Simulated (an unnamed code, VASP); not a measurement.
Two plane-wave programs on Li2MgGeS4

```xyz
8
Lattice="-2.6679 2.6679 5.4422 2.6679 -2.6679 5.4422 2.6679 2.6679 -5.4422" Properties=species:S:1:pos:R:3 pbc="T T T"
Li    0.0000    2.6679    2.7211
Li    2.6679    0.0000    2.7211
Mg    0.0000    0.0000    0.0000
Ge    0.0000    0.0000    5.4422
S     1.2299    1.2299    6.7579
S     1.2299   -1.2299    4.1266
S    -1.2299    1.2299    4.1266
S     1.4380    1.4380    1.3156
```

Alike in both runs: task single point; functional r2SCAN; k mesh 6 × 6 × 6; no spin polarisation.

|  | VASP | unnamed code |
| --- | --- | --- |
| version | VASP 6.6.1 | unnamed code |
| potentials or method | VASP PAW PBE potentials, release 64 (Li_sv, Mg, Ge_d, S) | plane waves, PAW |
| plane-wave cutoff (eV) | 520 | 500 |
| occupations | gaussian, width 0.01 eV | fixed |
| valence electrons in the cell | 46 | 54 |

```tsv
	VASP	unnamed code	unnamed code less VASP
gap on the k mesh at the Fermi level (eV)	3.35	3.34	-0.008
rms of the force components (eV/Å)	0.198	0.198	+0.0001
```

VASP's potentials were made for PBE, not for r2SCAN. Atom by atom the forces differ by 0.006 eV/Å (rms over components). VASP's potentials hold 46 valence electrons a cell and the unnamed code's 54, so a difference there can come from the potentials and not from the codes.

Noted on VASP's run: the cutoff is under 1.25 times that of the potentials, so the pressure is a little rough.

Cost of the runs:

- unnamed code: 17 s of wall time on 2 threads of an Arm Neoverse V1, started by `dft run input.yaml --threads 2 --pin off --max-ram 3686MiB --backend cpu --events-out ev --progress --plain --runs-dir out`.

Each run was timed once on a host shared with other jobs, which can slow it. A run may also have computed things that aren't shown. The unnamed code was a development build. These times show the scale of the cost.
